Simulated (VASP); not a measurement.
Set up this calculation in VASP 6.6.1, as the native input.

| Property | Result |
| --- | --- |
| Task | single point |
| Functional | r2SCAN |
| Potentials or basis | VASP PAW PBE potentials, release 64 (Ti_sv, H) |
| Cutoff | 520 eV |
| k mesh | 24 × 24 × 24 |
| Occupations | gaussian, width 0.15 eV |
| Spin | no spin polarisation |
| Dipole correction | no |
| Further INCAR settings | ALGO = Normal; EDIFF = 1e-06; NBANDS = 14 |

TiH2:

```
CELL_PARAMETERS angstrom
-1.59650 1.59650 2.13350
1.59650 -1.59650 2.13350
1.59650 1.59650 -2.13350
ATOMIC_POSITIONS crystal
Ti 0.00000 0.00000 0.00000
H 0.75000 0.25000 0.50000
H 0.25000 0.75000 0.50000
```

One way to write it, as run:

POSCAR

```
TiH2
1.0
   -1.5965000000      1.5965000000      2.1335000000
    1.5965000000     -1.5965000000      2.1335000000
    1.5965000000      1.5965000000     -2.1335000000
Ti H
1 2
Direct
    0.0000000000      0.0000000000      0.0000000000
    0.7500000000      0.2500000000      0.5000000000
    0.2500000000      0.7500000000      0.5000000000
```

INCAR.step1

```
SYSTEM = TiH2
PREC     = Accurate       ! precision mode
ENCUT    = 520            ! plane-wave cutoff, eV
ISMEAR   = 0              ! smearing method
SIGMA    = 0.15           ! smearing width, eV
LREAL    = .FALSE.        ! projectors in reciprocal space
LASPH    = .TRUE.         ! aspherical terms in the spheres
NELM     = 100            ! most SCF steps
NBANDS   = 14             ! bands
GGA      = PE             ! functional
ALGO     = Normal         ! electronic algorithm
EDIFF    = 1E-4           ! SCF threshold, eV
LWAVE    = .TRUE.         ! write WAVECAR
LCHARG   = .FALSE.        ! write CHGCAR
```

INCAR.step2

```
SYSTEM = TiH2
PREC     = Accurate       ! precision mode
ENCUT    = 520            ! plane-wave cutoff, eV
EDIFF    = 1E-6           ! SCF threshold, eV
ISMEAR   = 0              ! smearing method
SIGMA    = 0.15           ! smearing width, eV
LREAL    = .FALSE.        ! projectors in reciprocal space
LASPH    = .TRUE.         ! aspherical terms in the spheres
NELM     = 100            ! most SCF steps
ALGO     = Normal         ! electronic algorithm
ISIF     = 2              ! what is computed and relaxed
LWAVE    = .FALSE.        ! write WAVECAR
LCHARG   = .TRUE.         ! write CHGCAR
METAGGA  = R2SCAN         ! meta-GGA
LMIXTAU  = .TRUE.       
LELF     = .TRUE.         ! ELF
LVHAR    = .TRUE.       
NBANDS   = 14             ! bands
ISTART   = 1
```

KPOINTS

```
Automatic mesh
0
G
  24 24 24
  0 0 0
```

Potentials or basis: VASP PAW PBE potentials, release 64 (Ti_sv, H).

Launch:

```console
$ cat potpaw_PBE.64/Ti_sv/POTCAR potpaw_PBE.64/H/POTCAR > POTCAR
$ cp INCAR.step1 INCAR
$ mpirun -np 1 vasp_std > vasp.out
$ cp INCAR.step2 INCAR
$ mpirun -np 1 vasp_std > vasp.out
```

It gave:

* Pressure: -2.3 GPa
* Band gap on the k mesh: zero (bands 7 and 8 overlap by 0.64 eV)

Caveat: the PAW data sets were made with another functional, which shifts forces and pressure a little.

Run time: 12 min on 1 thread of AMD EPYC 9R45 96-Core Processor (Zen 5), with other jobs on the host, peak memory 0.39 GiB.
